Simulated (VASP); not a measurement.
# Te (Im-3m) in VASP: a series of runs, part 2 of 2

VASP 6.6.1.

## (3) Single point, PBE (volume scaled by 1.06)

File INCAR:

```
PREC     = Accurate       # precision mode
ENCUT    = 520            # plane-wave cutoff, eV
EDIFF    = 1E-7           # SCF threshold, eV
ISMEAR   = -1             # smearing method
SIGMA    = 0.05           # smearing width, eV
LREAL    = False          # projectors in reciprocal space
LASPH    = True           # aspherical terms in the spheres
NELM     = 60             # most SCF steps
ALGO     = Normal         # electronic algorithm
ISIF     = 2              # what is computed and relaxed
LWAVE    = False          # write WAVECAR
LCHARG   = False          # write CHGCAR
GGA      = PE             # functional
NBANDS   = 9              # bands
```

File KPOINTS:

```
regular mesh
0
Gamma
  14 14 14
```

File POSCAR:

```
Te
1.0
   -1.9639801922      1.9639801922      1.9639801922
    1.9639801922     -1.9639801922      1.9639801922
    1.9639801922      1.9639801922     -1.9639801922
Te
1
Direct
    0.0000000000      0.0000000000      0.0000000000
```

Potentials or basis: VASP PAW PBE potentials, release 64 (Te).

On the command line:

```bash
$ cat potpaw_PBE.64/Te/POTCAR > POTCAR
$ mpirun -np 1 vasp_std > vasp.out
```

OUTCAR:

```text
PREC = Accurate
   ENCUT = 520
   EDIFF = 1E-7
   ISMEAR = -1
   LREAL = False
   LASPH = True
   NELM = 60
   ISIF = 2
   GGA = PE

 ion  position               nearest neighbor table
   1  0.000  0.000  0.000-

  LATTYP: Found a body centered cubic cell.
 ALAT       =     3.9279603844

  Lattice vectors:

 A1 = (  -1.9639801922,   1.9639801922,   1.9639801922)
 A2 = (   1.9639801922,  -1.9639801922,   1.9639801922)
 A3 = (   1.9639801922,   1.9639801922,  -1.9639801922)

Analysis of symmetry for initial positions (statically):
=====================================================================
 Subroutine PRICEL returns:
 Original cell was already a primitive cell.

 Routine SETGRP: Setting up the symmetry group for a
 body centered cubic supercell.

 Subroutine GETGRP returns: Found 48 space group operations
 (whereof 48 operations were pure point group operations)
 out of a pool of 48 trial point group operations.

The static configuration has the point symmetry O_h .

Analysis of symmetry for dynamics (positions and initial velocities):
=====================================================================
 Subroutine PRICEL returns:
 Original cell was already a primitive cell.

 Routine SETGRP: Setting up the symmetry group for a
 body centered cubic supercell.

 Subroutine GETGRP returns: Found 48 space group operations
 (whereof 48 operations were pure point group operations)
 out of a pool of 48 trial point group operations.

The dynamic configuration has the point symmetry O_h .

 Subroutine INISYM returns: Found 48 space group operations
 (whereof 48 operations are pure point group operations),
 and found     1 'primitive' translations

----------------------------------------------------------------------------------------

                                     Primitive cell

  volume of cell :      30.3020

  direct lattice vectors                    reciprocal lattice vectors
    -1.963980192  1.963980192  1.963980192     0.000000000  0.254585052  0.254585052
     1.963980192 -1.963980192  1.963980192     0.254585052  0.000000000  0.254585052
     1.963980192  1.963980192 -1.963980192     0.254585052  0.254585052  0.000000000

  length of vectors
     3.401713478  3.401713478  3.401713478     0.360037634  0.360037634  0.360037634

  position of ions in fractional coordinates (direct lattice)
     0.000000000  0.000000000  0.000000000

  ion indices of the primitive-cell ions
   primitive index   ion index
                 1           1

----------------------------------------------------------------------------------------

 KPOINTS: regular mesh

Automatic generation of k-mesh.
 Grid dimensions read from file:
 generate k-points for:   14   14   14

 Generating k-lattice:

  Cartesian coordinates                     Fractional coordinates (reciprocal lattice)
     0.000000000  0.018184647  0.018184647     0.071428571  0.000000000  0.000000000
     0.018184647  0.000000000  0.018184647     0.000000000  0.071428571  0.000000000
     0.018184647  0.018184647  0.000000000     0.000000000  0.000000000  0.071428571

  Length of vectors
     0.025716974  0.025716974  0.025716974

  Shift w.r.t. Gamma in fractional coordinates (k-lattice)
     0.000000000  0.000000000  0.000000000

 Subroutine IBZKPT returns following result:
 ===========================================

 Found    104 irreducible k-points:

 Following reciprocal coordinates:
            Coordinates               Weight
  0.000000  0.000000  0.000000      1.000000
  0.071429  0.000000  0.000000     12.000000
  0.142857  0.000000  0.000000     12.000000
  0.214286  0.000000  0.000000     12.000000
  0.285714  0.000000  0.000000     12.000000
  0.357143  0.000000  0.000000     12.000000
[... 16 lines left out ...]
  0.285714  0.285714  0.000000     24.000000
  0.357143  0.285714  0.000000     24.000000
 [... further k-points ...]
   k-points           NKPTS =    104   k-points in BZ     NKDIM =    104   number of bands    NBANDS=      9
   number of dos      NEDOS =    301   number of ions     NIONS =      1
   total plane-waves  NPLWV =  21952
   dimension x,y,z NGX =    28 NGY =   28 NGZ =   28
   dimension x,y,z NGXF=    56 NGYF=   56 NGZF=   56
   ions per type =               1
   NGX,Y,Z   is equivalent  to a cutoff of  13.68, 13.68, 13.68 a.u.
   NGXF,Y,Z  is equivalent  to a cutoff of  27.37, 27.37, 27.37 a.u.
 SYSTEM =  unknown system
   PREC   = accura    normal or accurate (medium, high low for compatibility)
   ISTART =      0    job   : 0-new  1-cont  2-samecut
   ICHARG =      2    charge: 1-file 2-atom 10-const
   ISPIN  =      1    spin polarized calculation?
   LNONCOLLINEAR =      F non collinear calculations
   LSORBIT =      F    spin-orbit coupling
   LASPH  =      T    aspherical Exc in radial PAW
   ENCUT  =  520.0 eV  38.22 Ry    6.18 a.u.   6.32  6.32  6.32*2*pi/ulx,y,z
   NELM   =     60;   NELMIN=  2; NELMDL= -5     # of ELM steps
   EDIFF  = 0.1E-06   stopping-criterion for ELM
   LREAL  =      F    real-space projection
   EDIFFG = 0.1E-05   stopping-criterion for IOM
   NSW    =      0    number of steps for IOM
   IBRION =     -1    ionic relax: 0-MD 1-quasi-New 2-CG
   NFREE  =      0    steps in history (QN), initial steepest desc. (CG)
   ISIF   =      2    stress and relaxation
   ISYM   =      2    0-nonsym 1-usesym 2-fastsym
   POTIM  = 0.5000    time-step for ionic-motion
   TEBEG  =    0.0;   TEEND  =   0.0 temperature during run
   PSTRESS=    0.0 pullay stress
   NELECT =       6.0000    total number of electrons
   NUPDOWN=      -1.0000    fix difference up-down
   EMIN   =  10.00;   EMAX   =-10.00  energy-range for DOS
   EFERMI =   0.00;   METHOD = LEGACY
   ISMEAR =    -1;   SIGMA  =   0.05  broadening in eV -4-tet -1-fermi 0-gaus
   EFERMI_NEDOS =   21; number of points for ismear=-14 and -15
   IALGO  =     38    algorithm
   IMIX   =      4    mixing-type and parameters
     AMIX     =   0.40;   BMIX     =  1.00
     AMIX_MAG =   1.60;   BMIX_MAG =  1.00
  volume/ion in A,a.u.               =      30.30       204.49
  Fermi-wavevector in a.u.,A,eV,Ry     =   0.954190  1.803157 12.387810  0.910478
  Thomas-Fermi vector in A             =   2.082914
   LORBIT       =      0    0 simple, 1 ext, 2 COOP (PROOUT), +10 PAW based schemes
   GGA     = PE    functional components
   LHFCALC =     F    Hartree Fock is set to
   AEXX    =    0.0000 exact exchange contribution
   IVDW    =     0    specifies the selected vdW correction
   LEPSILON=     F    determine dielectric tensor
   LRPA    =     F    only Hartree local field effects (RPA)
 non-spin polarized calculation
  energy-cutoff  :      520.00
  volume of cell :       30.30
 maximum number of plane-waves:       856
 NGX is ok and might be reduce to    28
   NGX = 13   NGY = 13   NGZ = 13

 number of electron       6.0000000 magnetization

 Free energy of the ion-electron system (eV)
  ---------------------------------------------------
  ext. energy  EPLUGINS =         0.00000000
  ---------------------------------------------------
  free energy    TOTEN  =        -2.82153422 eV

  energy without entropy =       -2.81428617  energy(sigma->0) =       -2.81791019

 E-fermi :   6.9507     XC(G=0):  -9.7982

 val. band max:        6.9248436978   @ k =  -0.4286  -0.4286   0.2143
 cond. band min:       6.9647571887   @ k =   0.2857   0.2143   0.0714
 fundamental gap:      0.0399134909
 Fermi energy:         6.9506877752

 k-point     1 :       0.0000    0.0000    0.0000
  band No.  band energies     occupation
      1      -6.3844      2.00000
      2       9.6648      0.00000
      3       9.6648      0.00000
      4       9.6648      0.00000
      5      16.0924      0.00000
      6      16.7475      0.00000
      7      16.7475      0.00000
      8      16.7475      0.00000
      9      18.9338      0.00000

 k-point     2 :       0.0714    0.0000    0.0000
  band No.  band energies     occupation
      1      -6.2990      2.00000
      2       9.0555      0.00000
      3       9.4605      0.00000
      4       9.6259      0.00000
      5      16.1480      0.00000
      6      16.2970      0.00000
      7      16.8087      0.00000
      8      17.1075      0.00000
      9      18.0350      0.00000
[... 253 lines left out ...]
 k-point    24 :       0.3571    0.2857    0.0000
  band No.  band energies     occupation
      1      -3.2568      2.00000
      2       2.6744      2.00000
      3       3.5935      2.00000
      4       7.8611      0.00000
      5      14.2971      0.00000
      6      16.7185      0.00000
      7      17.5891      0.00000
      8      20.4691      0.00000
      9      22.2900      0.00000

 [... further k-points ...]

------------------------ aborting loop because EDIFF is reached ----------------------------------------

  FORCE on cell =-STRESS in cart. coord.  units (eV):
  Direction    XX          YY          ZZ          XY          YZ          ZX
  --------------------------------------------------------------------------------------
  -------------------------------------------------------------------------------------
  Total       -0.5315423     -0.5315423     -0.5315423      0.0000000      0.0000000      0.0000000
  in kB      -28.1045782    -28.1045782    -28.1045782      0.0000000      0.0000000      0.0000000
  external PRESSURE =     -28.1045782 kB  Pullay stress =       0.0000000 kB

 VOLUME and BASIS-vectors are now :
 -----------------------------------------------------------------------------
  energy-cutoff  :      520.00
  volume of cell :       30.30
      direct lattice vectors                 reciprocal lattice vectors
    -1.963980192  1.963980192  1.963980192     0.000000000  0.254585052  0.254585052
     1.963980192 -1.963980192  1.963980192     0.254585052  0.000000000  0.254585052
     1.963980192  1.963980192 -1.963980192     0.254585052  0.254585052  0.000000000

 POSITION                                       TOTAL-FORCE (eV/Angst)
 -----------------------------------------------------------------------------------
      0.00000      0.00000      0.00000         0.000000      0.000000     -0.000000
 -----------------------------------------------------------------------------------
    total drift:                                0.000000      0.000000     -0.000000

  FREE ENERGIE OF THE ION-ELECTRON SYSTEM (eV)
  ---------------------------------------------------
  free  energy   TOTEN  =        -2.8215342167 eV

  energy  without entropy=       -2.8142861712  energy(sigma->0) =       -2.81791019
```

It took 11 s on 1 thread of Intel Xeon 6975P-C (Granite Rapids), shared host; peak memory 0.17 GiB.

What came out:

```yaml
Free_energy: -2.8215 eV
Pressure: -2.8 GPa
Band_gap_on_the_k_mesh: zero (band 3 reaches 9.66 eV, above the bottom of band 4 at 4.27 eV)
```

Caveat: the cell differs from its parent crystal (volume scaled by 1.06); spin-orbit coupling is left out, which moves the levels of the heavy elements.

## (4) Relaxation of cell and atoms, PBE

This run uses another cell than the first one, of 18.05 Å³/atom, 0.613 times its volume.

File INCAR:

```
PREC = Accurate ; ENCUT = 600
EDIFF = 1E-6 ; ISMEAR = -1
SIGMA = 0.05 ; LREAL = F
LASPH = T ; NELM = 60
ALGO = Normal ; ISIF = 3
LWAVE = F ; LCHARG = F
GGA = PE ; IBRION = 2
NSW = 100 ; EDIFFG = -0.005
```

File KPOINTS:

```
Automatic mesh
0
Gamma
  14 14 14
```

File POSCAR:

```
Te
1.0
   -1.6523563798      1.6523563798      1.6523563798
    1.6523563798     -1.6523563798      1.6523563798
    1.6523563798      1.6523563798     -1.6523563798
Te
1
Direct
    0.0000000000      0.0000000000      0.0000000000
```

On the command line:

```bash
$ cat potpaw_PBE.64/Te/POTCAR > POTCAR
$ mpirun -np 1 vasp_std > vasp.out
```

It took 33 s on 1 thread of Intel Xeon 6975P-C (Granite Rapids), shared host; peak memory 0.15 GiB.

Results (log left out):

```yaml
Free_energy: -2.8373 eV
Relaxed_volume: 28.56 Å³/atom
Relaxed_cell: a = 3.335 Å, b = 3.335 Å, c = 3.335 Å, α = 109.47°, β = 109.47°, γ = 109.47°
Space_group_after_relaxing_to_0.05_Å: Im-3m (No. 229)
Energy_gained_by_relaxing: 1560.7 meV/atom
Ionic_steps: 24
Pressure_after_relaxing: 0.0 GPa
Band_gap_on_the_k_mesh: zero (band 3 reaches 10.76 eV, above the bottom of band 4 at 4.87 eV)
```

Step by step:
```tsv
step	energy change (eV)	largest force (eV/Å)	pressure (GPa)	volume (Å³)
1	0.0000	0.0000	73.51	18.05
2	-0.6924	0.0000	-7.39	49.45
3	-1.5561	0.0000	-1.58	29.46
4	-1.5595	0.0000	-0.83	29.01
5	-1.5607	0.0000	0.03	28.54
6	-1.5607	0.0000	0.03	28.54
7	-1.5607	0.0000	0.03	28.54
8	-1.5607	0.0000	0.03	28.54
9	-1.5607	0.0000	0.03	28.54
10	-1.5607	0.0000	0.03	28.54
11	-1.5607	0.0000	0.03	28.54
12	-1.5607	0.0000	0.03	28.54
13	-1.5607	0.0000	0.03	28.54
14	-1.5607	0.0000	0.03	28.54
15	-1.5607	0.0000	0.03	28.54
16	-1.5607	0.0000	0.03	28.54
17	-1.5607	0.0000	0.03	28.54
18	-1.5607	0.0000	0.03	28.54
19	-1.5607	0.0000	0.03	28.54
20	-1.5607	0.0000	0.03	28.55
21	-1.5607	0.0000	0.03	28.55
22	-1.5607	0.0000	-0.03	28.57
23	-1.5607	0.0000	-0.04	28.56
24	-1.5607	0.0000	-0.02	28.56
```

Final structure:
```
Te
1.0
    -1.92556    1.92556    1.92556
     1.92556   -1.92556    1.92556
     1.92556    1.92556   -1.92556
Te
1
Direct
  0.00000 0.00000 0.00000
```

Levels at points of the mesh, in eV from the Fermi level:
```csv
k point,band 1,band 2,band 3,band 4,band 5,band 6,band 7
"(0.00, 0.00, 0.00)",-13.78,3.01,3.01,3.01,9.82,9.92,9.92
"(0.50, 0.00, 0.00)",-10.77,-5.83,0.10,2.04,5.57,6.53,12.92
"(0.50, 0.50, 0.50)",-8.59,-2.88,-2.88,-2.88,3.01,3.01,18.16
```

Caveat: the volume moved by over 15 % at a fixed basis, so the end points are rough; spin-orbit coupling is left out, which moves the levels of the heavy elements.

## (5) The runs side by side

```tsv
task	cell	cutoff (eV)	gap on the mesh (eV)	pressure (GPa)
single point	a = 3.369 Å, angles 109.5°, 1 atom	520	none	-1.6
single point	a = 3.402 Å, angles 109.5°, 1 atom	520	none	-2.8
relaxation of cell and atoms	relaxed from a = 2.862 Å, angles 109.5°, 1 atom	600	none	0.0
```

Alike in all rows: level PBE; potentials or basis VASP PAW PBE potentials, release 64 (Te); no spin polarisation; k mesh 14 × 14 × 14; smearing fermi-dirac 0.05 eV.

Caveats: spin-orbit coupling is left out, which moves the levels of the heavy elements; the volume moved by over 15 % at a fixed basis, so the end points are rough (some runs).

Absolute energies hang on the potentials; compare differences alone.
